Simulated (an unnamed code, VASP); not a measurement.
## Two plane-wave programs on YMn3

```xyz
4
Lattice="4.1032 0.0000 0.0000 0.0000 4.1032 0.0000 0.0000 0.0000 4.1032" Properties=species:S:1:pos:R:3 pbc="T T T"
Y     0.0000    0.0000    0.0000
Mn    0.0000    2.0516    2.0516
Mn    2.0516    0.0000    2.0516
Mn    2.0516    2.0516    0.0000
```

Alike in both runs: functional PBE; k mesh 4 × 4 × 4; occupations gaussian, width 0.1 eV; collinear spin.

The unnamed code relaxed the structure, and its values are those at the end. VASP's run is a single point on that final structure, the one shown.

|  | VASP | unnamed code |
| --- | --- | --- |
| version | VASP 6.6.1 | unnamed code |
| potentials or method | VASP PAW PBE potentials, release 64 (Y_sv, Mn_pv) | scalar-relativistic, plane waves, PAW |
| plane-wave cutoff (eV) | 500 | 420 |
| valence electrons in the cell | 50 | 56 |

|  | VASP | unnamed code | unnamed code less VASP |
| --- | --- | --- | --- |
| gap on the k mesh at the Fermi level (eV) | none | none | - |
| pressure (GPa) | -0.2 | 0.0 | +0.21 |
| net moment per atom (μB) | 2.48 | 2.48 | +0.001 |
| size of the moment on the site where the two differ most (μB) | 3.25 | 3.31 | +0.059 |

Site moments also hang on the region over which each program counts them. A gap of «none» marks a metal or a gap that the smearing closes. VASP's potentials hold 50 valence electrons a cell and the unnamed code's 56, so a difference there can come from the potentials and not from the codes.

The k mesh is coarse, so the values compare programs but aren't converged.

Run times:

|  | unnamed code | VASP |
| --- | --- | --- |
| wall time | 24 s | not given |
| run on | 1 thread | 1 core |
| processor | Intel Xeon Platinum 8259CL (Skylake/Cascade Lake) | AMD EPYC 7R13 (Zen 3) |
| launch command | `dft run input.yaml --threads 1 --pin off --max-ram 2560MiB --backend cpu --events-out ev --progress --plain --runs-dir out` | `mpirun -np 1 vasp_std > vasp.out` |

Each time is that of a single run on a host shared with other jobs, which can slow it. The unnamed code's time covers its whole relaxation, of 4 steps. The unnamed code was a development build. These times show the scale of the cost.
